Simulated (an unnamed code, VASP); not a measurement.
## Two plane-wave programs on AlBSb2

```
B Sb Al
1.0
    -2.93716    2.93716    5.65578
     2.93716   -2.93716    5.65578
     2.93716    2.93716   -5.65578
B Sb Al
2 4 2
Direct
  0.00000 0.00000 0.00000
  0.75000 0.25000 0.50000
  0.37500 0.32290 0.44790
  0.07290 0.62500 0.94790
  0.87500 0.92710 0.55210
  0.67710 0.12500 0.05210
  0.50000 0.50000 0.00000
  0.25000 0.75000 0.50000
```

Alike in both runs: task single point; functional PBE; k mesh 6 × 6 × 6; no spin polarisation.

|  | VASP | unnamed code |
| --- | --- | --- |
| version | VASP 6.6.1 | unnamed code |
| potentials or method | VASP PAW PBE potentials, release 64 (B, Sb_d_GW, Al) | plane waves, PAW |
| plane-wave cutoff (eV) | 560 | 420 |
| occupations | gaussian, width 0.01 eV | fixed |
| valence electrons in the cell | 72 | 72 |

```tsv
	VASP	unnamed code	unnamed code less VASP
gap on the k mesh at the Fermi level (eV)	0.69	0.69	-0.002
pressure (GPa)	-1.9	-1.9	+0.06
rms of the force components (eV/Å)	0.011	0.005	-0.0054
```

Neither program's run includes spin-orbit coupling.

Cost of the runs:

|  | VASP | unnamed code |
| --- | --- | --- |
| wall time | not given | 10 s |
| run on | 1 core | 2 threads |
| processor | Intel Xeon 6975P-C (Granite Rapids) | Arm Neoverse V2 |
| launch command | `mpirun -np 1 vasp_std > vasp.out` | `dft run input.yaml --threads 2 --pin off --max-ram 3686MiB --backend cpu --events-out ev --progress --plain --runs-dir out` |

Each time is that of a single run on a shared host, so it is rough. A time includes anything else that the run computed. The unnamed code was a development build.
